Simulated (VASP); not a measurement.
# Al in VASP: relaxation of the atoms with PBE

Aim: the relaxation of the atoms of Al with PBE.

Program: VASP 6.6.1. These are calculated values, not measurements. Logs are shortened: lines on timing, memory, paths and dates and some standing lists are left out, and cuts for length are marked.

### 1 The cell of the first run

The cell holds a slab with vacuum, 27 atoms: a = 17.146 Å, b = 2.858 Å, c = 20.083 Å, α = 90.00°, β = 90.00°, γ = 90.00°.

### 2 Relaxation of the atoms, PBE

INCAR reads:

```
SYSTEM = Al
ALGO = Normal
DIPOL = 0.5 0.5 0.254
EDIFF = 1E-6
EDIFFG = -0.02
ENCUT = 520
GGA = PE
IBRION = 2
IDIPOL = 3
ISIF = 2
ISMEAR = 0
KPAR = 4
LASPH = .TRUE.
LCHARG = .FALSE.
LDIPOL = .TRUE.
LREAL = Auto
LWAVE = .FALSE.
NELM = 100
NSW = 65
PREC = Accurate
SIGMA = 0.1
```

KPOINTS reads:

```
k-points
0
G
  2 12 1
  0 0 0
```

POSCAR reads:

```
Al
1.0
   17.1464492160      0.0000000000      0.0000000000
    0.0000000000      2.8577415360      0.0000000000
    0.0000000000      0.0000000000     20.0829136759
Al
27
Selective dynamics
Direct
    0.0000000000      0.0000000000      0.0746903574  F F F
    0.0833333333      0.5000000000      0.1753096426  F F F
    0.1666666667      1.0000000000      0.0746903574  F F F
    0.2500000000      0.5000000000      0.1753096426  F F F
    0.3333333333      1.0000000000      0.0746903574  F F F
    0.4166666667      0.5000000000      0.1753096426  F F F
    0.5000000000      1.0000000000      0.0746903574  F F F
    0.5833333333      0.5000000000      0.1753096426  F F F
    0.6666666667      1.0000000000      0.0746903574  F F F
    0.7500000000      0.5000000000      0.1753096426  F F F
    0.8333333333      0.0000000000      0.0746903574  F F F
    0.9166666667      0.5000000000      0.1753096426  F F F
    0.0000000000      0.0000000000      0.2759289278  T T T
    0.0833333333      0.5000000000      0.3765482130  T T T
    0.1666666667      1.0000000000      0.2759289278  T T T
    0.2500000000      0.5000000000      0.3765482130  T T T
    0.3333333333      1.0000000000      0.2759289278  T T T
    0.4166666667      0.5000000000      0.3765482130  T T T
    0.5000000000      1.0000000000      0.2759289278  T T T
    0.5833333333      0.5000000000      0.3765482130  T T T
    0.6666666667      1.0000000000      0.2759289278  T T T
    0.7500000000      0.5000000000      0.3765482130  T T T
    0.8333333333      0.0000000000      0.2759289278  T T T
    0.9166666667      0.5000000000      0.3765482130  T T T
    0.0000000000      0.0000000000      0.4771674982  T T T
    0.1666666667      1.0000000000      0.4771674982  T T T
    0.3333333333      1.0000000000      0.4771674982  T T T
```

Potentials or basis: VASP PAW PBE potentials, release 64 (Al).

On the command line:

```bash
$ cat potpaw_PBE.64/Al/POTCAR > POTCAR
$ mpirun -np 4 vasp_std > vasp.out
```

OUTCAR:

```text
SYSTEM = Al
   EDIFF = 1E-6
   EDIFFG = -0.02
   ENCUT = 520
   GGA = PE
   IBRION = 2
   ISIF = 2
   ISMEAR = 0
   LASPH = .TRUE.
   LREAL = Auto
   NELM = 100
   NSW = 65
   PREC = Accurate

 ion  position               nearest neighbor table
   1  0.000  0.000  0.075-   2 2.86  12 2.86   2 2.86  12 2.86  11 2.86   3 2.86
   2  0.083  0.500  0.175-  12 2.86   1 2.86   1 2.86  13 2.86  13 2.86   3 2.86   3 2.86  15 2.86
                            15 2.86   4 2.86
   3  0.167  0.000  0.075-   5 2.86   4 2.86   4 2.86   2 2.86   2 2.86   1 2.86
   4  0.250  0.500  0.175-   3 2.86   5 2.86   3 2.86   5 2.86  15 2.86  17 2.86  15 2.86  17 2.86
                             2 2.86   6 2.86
   5  0.333  0.000  0.075-   3 2.86   4 2.86   4 2.86   6 2.86   6 2.86   7 2.86
   6  0.417  0.500  0.175-   8 2.86   7 2.86   7 2.86  19 2.86  19 2.86   5 2.86   5 2.86  17 2.86
                            17 2.86   4 2.86
   7  0.500  0.000  0.075-   6 2.86   8 2.86   6 2.86   8 2.86   5 2.86   9 2.86
   8  0.583  0.500  0.175-   6 2.86   7 2.86   7 2.86  19 2.86  19 2.86   9 2.86   9 2.86  21 2.86
                            21 2.86  10 2.86
   9  0.667  0.000  0.075-  11 2.86  10 2.86  10 2.86   8 2.86   8 2.86   7 2.86
  10  0.750  0.500  0.175-   9 2.86  11 2.86   9 2.86  11 2.86  21 2.86  23 2.86  21 2.86  23 2.86
                             8 2.86  12 2.86
  11  0.833  0.000  0.075-   9 2.86  10 2.86  10 2.86  12 2.86  12 2.86   1 2.86
  12  0.917  0.500  0.175-   2 2.86   1 2.86   1 2.86  13 2.86  13 2.86  11 2.86  11 2.86  23 2.86
[... 13 lines left out ...]
  19  0.500  0.000  0.276-  18 2.86  20 2.86  18 2.86  20 2.86   6 2.86   8 2.86   6 2.86   8 2.86
                            17 2.86  21 2.86
  20  0.583  0.500  0.377-  18 2.86  19 2.86  19 2.86  21 2.86  21 2.86  22 2.86
  21  0.667  0.000  0.276-  23 2.86  22 2.86  22 2.86  10 2.86  10 2.86  20 2.86  20 2.86   8 2.86
                             8 2.86  19 2.86
  22  0.750  0.500  0.377-  21 2.86  23 2.86  21 2.86  23 2.86  20 2.86  24 2.86
  23  0.833  0.000  0.276-  21 2.86  22 2.86  22 2.86  10 2.86  10 2.86  24 2.86  24 2.86  12 2.86
                            12 2.86  13 2.86
  24  0.917  0.500  0.377-  14 2.86  13 2.86  25 2.86  13 2.86  25 2.86  23 2.86  23 2.86  22 2.86

  25  0.000  0.000  0.477-  14 2.86  24 2.86  14 2.86  24 2.86  26 2.86
  26  0.167  0.000  0.477-  27 2.86  16 2.86  16 2.86  14 2.86  14 2.86  25 2.86
  27  0.333  0.000  0.477-  26 2.86  16 2.86  16 2.86  18 2.86  18 2.86

  LATTYP: Found a simple orthorhombic cell.
 ALAT       =     2.8577415360
 B/A-ratio  =     6.0000000000
 C/A-ratio  =     7.0275472512

  Lattice vectors:

 A1 = (   0.0000000000,  -2.8577415360,   0.0000000000)
 A2 = (  17.1464492160,   0.0000000000,   0.0000000000)
 A3 = (   0.0000000000,   0.0000000000,  20.0829136759)

Analysis of symmetry for initial positions (statically):
=====================================================================
 Subroutine PRICEL returns:
 Original cell was already a primitive cell.

 Routine SETGRP: Setting up the symmetry group for a
 simple orthorhombic supercell.

 Subroutine GETGRP returns: Found  4 space group operations
 (whereof  2 operations were pure point group operations)
 out of a pool of  8 trial point group operations.

The static configuration has the point symmetry C_1h.
 The point group associated with its full space group is C_2v.

Analysis of symmetry for dynamics (positions and initial velocities):
=====================================================================
 Subroutine PRICEL returns:
 Original cell was already a primitive cell.

 Routine SETGRP: Setting up the symmetry group for a
 simple orthorhombic supercell.

 Subroutine GETGRP returns: Found  4 space group operations
 (whereof  2 operations were pure point group operations)
 out of a pool of  8 trial point group operations.

The dynamic configuration has the point symmetry C_1h.
 The point group associated with its full space group is C_2v.

Analysis of constrained symmetry for selective dynamics:
=====================================================================
 Subroutine PRICEL returns:
 Original cell was already a primitive cell.

 Routine SETGRP: Setting up the symmetry group for a
 simple orthorhombic supercell.

 Subroutine GETGRP returns: Found  4 space group operations
 (whereof  2 operations were pure point group operations)
 out of a pool of  8 trial point group operations.

[... 119 lines left out ...]
  0.500000  0.416667  0.000000      2.000000
  0.000000  0.500000  0.000000      1.000000
  0.500000  0.500000  0.000000      1.000000
   k-points           NKPTS =     14   k-points in BZ     NKDIM =     14   number of bands    NBANDS=     54
   number of dos      NEDOS =    301   number of ions     NIONS =     27
   total plane-waves  NPLWV = 460800
   dimension x,y,z NGX =   128 NGY =   24 NGZ =  150
   dimension x,y,z NGXF=   256 NGYF=   48 NGZF=  300
   ions per type =              27
   NGX,Y,Z   is equivalent  to a cutoff of  12.41, 13.96, 12.42 a.u.
   NGXF,Y,Z  is equivalent  to a cutoff of  24.82, 27.92, 24.83 a.u.
 SYSTEM =  Al
   PREC   = accura    normal or accurate (medium, high low for compatibility)
   ISTART =      0    job   : 0-new  1-cont  2-samecut
   ICHARG =      2    charge: 1-file 2-atom 10-const
   ISPIN  =      1    spin polarized calculation?
   LNONCOLLINEAR =      F non collinear calculations
   LSORBIT =      F    spin-orbit coupling
   LASPH  =      T    aspherical Exc in radial PAW
   ENCUT  =  520.0 eV  38.22 Ry    6.18 a.u.  31.88  5.31 37.34*2*pi/ulx,y,z
   NELM   =    100;   NELMIN=  2; NELMDL= -5     # of ELM steps
   EDIFF  = 0.1E-05   stopping-criterion for ELM
   LREAL  =      T    real-space projection
   EDIFFG = -.2E-01   stopping-criterion for IOM
   NSW    =     65    number of steps for IOM
   IBRION =      2    ionic relax: 0-MD 1-quasi-New 2-CG
   NFREE  =      1    steps in history (QN), initial steepest desc. (CG)
   ISIF   =      2    stress and relaxation
   ISYM   =      2    0-nonsym 1-usesym 2-fastsym
   POTIM  = 0.5000    time-step for ionic-motion
   TEBEG  =    0.0;   TEEND  =   0.0 temperature during run
   PSTRESS=    0.0 pullay stress
   NELECT =      81.0000    total number of electrons
   NUPDOWN=      -1.0000    fix difference up-down
   EMIN   =  10.00;   EMAX   =-10.00  energy-range for DOS
   EFERMI =   0.00;   METHOD = LEGACY
   ISMEAR =     0;   SIGMA  =   0.10  broadening in eV -4-tet -1-fermi 0-gaus
   EFERMI_NEDOS =   21; number of points for ismear=-14 and -15
   IALGO  =     38    algorithm
   IMIX   =      4    mixing-type and parameters
     AMIX     =   0.40;   BMIX     =  1.00
     AMIX_MAG =   1.60;   BMIX_MAG =  1.00
  volume/ion in A,a.u.               =      36.45       245.96
  Fermi-wavevector in a.u.,A,eV,Ry     =   0.712134  1.345739  6.899993  0.507135
  Thomas-Fermi vector in A             =   1.799429
   LORBIT       =      0    0 simple, 1 ext, 2 COOP (PROOUT), +10 PAW based schemes
   GGA     = PE    functional components
   LHFCALC =     F    Hartree Fock is set to
   AEXX    =    0.0000 exact exchange contribution
   IVDW    =     0    specifies the selected vdW correction
   LEPSILON=     F    determine dielectric tensor
   LRPA    =     F    only Hartree local field effects (RPA)
 conjugate gradient relaxation of ions
 non-spin polarized calculation
 Gauss-broadening in eV      SIGMA  =   0.10
  energy-cutoff  :      520.00
  volume of cell :      984.07
 maximum number of plane-waves:     26587
 NGX is ok and might be reduce to   128

--------------------------------------- Ionic step        1  -------------------------------------------

 number of electron      81.0000000 magnetization

 Free energy of the ion-electron system (eV)
  ---------------------------------------------------
  ext. energy  EPLUGINS =         0.00000000
  ---------------------------------------------------
  free energy    TOTEN  =       -95.12648358 eV

  energy without entropy =      -95.06276535  energy(sigma->0) =      -95.09462446

------------------------ aborting loop because EDIFF is reached ----------------------------------------

  FORCE on cell =-STRESS in cart. coord.  units (eV):
  Direction    XX          YY          ZZ          XY          YZ          ZX
  --------------------------------------------------------------------------------------
  -------------------------------------------------------------------------------------
  Total       -9.2600791    -10.7334655      2.6382107      0.0000000      0.0000000      0.0000000
  in kB      -15.0765305    -17.4753822      4.2953265      0.0000000      0.0000000      0.0000000
  external PRESSURE =      -9.4188620 kB  Pullay stress =       0.0000000 kB
[... 286 lines left out ...]
  FREE ENERGIE OF THE ION-ELECTRON SYSTEM (eV)
  ---------------------------------------------------
  free  energy   TOTEN  =       -95.1701479367 eV

  energy  without entropy=      -95.1089042003  energy(sigma->0) =      -95.13952607

 dipolmoment           0.000000      0.000000      0.000033 electrons x Angstroem

--------------------------------------- Ionic step        6  -------------------------------------------

 number of electron      81.0000000 magnetization

------------------------ aborting loop because EDIFF is reached ----------------------------------------
[... 178 lines left out ...]
--------------------------------------- Ionic step        9  -------------------------------------------

 number of electron      81.0000000 magnetization

 dipolmoment           0.000000      0.000000     -0.011641 electrons x Angstroem

 Free energy of the ion-electron system (eV)
  ---------------------------------------------------
  ext. energy  EPLUGINS =         0.00000000
  ---------------------------------------------------
  free energy    TOTEN  =       -95.17553214 eV

  energy without entropy =      -95.11336390  energy(sigma->0) =      -95.14444802

 E-fermi :   1.3234     XC(G=0):  -5.6334

 val. band max:        1.3076396878   @ k =   0.5000   0.5000   0.0000
 cond. band min:       1.3559809568   @ k =   0.0000   0.4167   0.0000
 fundamental gap:      0.0483412690
 Fermi energy:         1.3234255781

 k-point     1 :       0.0000    0.0000    0.0000
  band No.  band energies     occupation
      1      -9.3521      2.00000
      2      -8.8797      2.00000
      3      -8.8041      2.00000
      4      -8.3022      2.00000
      5      -7.7279      2.00000
      6      -7.6339      2.00000
[... 759 lines left out ...]
     51       2.2881      0.00000
     52       2.3114      0.00000
 [bands above 52 left out]

------------------------ aborting loop because EDIFF is reached ----------------------------------------

 vacuum level on the upper side and lower side of the slab       (xc-potential included)        -0.310        -0.215

  FORCE on cell =-STRESS in cart. coord.  units (eV):
  Direction    XX          YY          ZZ          XY          YZ          ZX
  --------------------------------------------------------------------------------------
  -------------------------------------------------------------------------------------
  Total       -9.1737693    -10.6895331      1.5571984      0.0000000      0.0000000      0.0000000
  in kB      -14.9360077    -17.4038548      2.5353077      0.0000000      0.0000000      0.0000000
  external PRESSURE =      -9.9348516 kB  Pullay stress =       0.0000000 kB
[... 42 lines left out ...]
  FREE ENERGIE OF THE ION-ELECTRON SYSTEM (eV)
  ---------------------------------------------------
  free  energy   TOTEN  =       -95.1755321364 eV

  energy  without entropy=      -95.1133639026  energy(sigma->0) =      -95.14444802

 reached required accuracy - stopping structural energy minimisation

 vacuum level on the upper side and lower side of the slab         5.331         5.437
```

Run time: 22 min. Hardware: 4 MPI ranks of Intel Xeon 6975P-C (Granite Rapids), shared host; peak memory 1.3 GiB.

Results:

* Free energy: -95.1755 eV
* Energy gained by relaxing: 1.8 meV/atom
* Ionic steps: 9
* Band gap on the k mesh: zero (an odd number of electrons rules out a gap without spin polarisation)

The path:
| step | energy change (eV) | largest force on free atoms (eV/Å) | pressure (GPa) |
| --- | --- | --- | --- |
| 1 | 0.0000 | 0.2277 | -0.94 |
| 2 | -0.0128 | 0.1770 | -0.96 |
| 3 | -0.0295 | 0.1590 | -0.99 |
| 4 | -0.0355 | 0.1067 | -1.00 |
| 5 | -0.0437 | 0.0826 | -1.00 |
| 6 | -0.0471 | 0.0448 | -1.00 |
| 7 | -0.0483 | 0.0402 | -1.00 |
| 8 | -0.0490 | 0.0216 | -1.00 |
| 9 | -0.0490 | 0.0185 | -0.99 |

Final structure:
```
Al
1.0
    17.14645    0.00000    0.00000
     0.00000    2.85774    0.00000
     0.00000    0.00000   20.08291
Al
27
Direct
  0.00000 0.00000 0.07469
  0.08333 0.50000 0.17531
  0.16667 0.00000 0.07469
  0.25000 0.50000 0.17531
  0.33333 0.00000 0.07469
  0.41667 0.50000 0.17531
  0.50000 0.00000 0.07469
  0.58333 0.50000 0.17531
  0.66667 0.00000 0.07469
  0.75000 0.50000 0.17531
  0.83333 0.00000 0.07469
  0.91667 0.50000 0.17531
  0.99991 0.00000 0.27673
  0.08523 0.50000 0.37390
  0.16667 0.00000 0.27375
  0.24810 0.50000 0.37390
  0.33342 0.00000 0.27673
  0.41808 0.50000 0.38156
  0.49925 0.00000 0.27579
  0.58304 0.50000 0.37696
  0.66667 0.00000 0.27504
  0.75029 0.50000 0.37696
  0.83408 0.00000 0.27579
  0.91525 0.50000 0.38156
  0.00522 0.00000 0.47719
  0.16667 0.00000 0.47942
  0.32811 0.00000 0.47719
```

The gap in the log of VASP goes by the Fermi energy; the results here count the filled bands.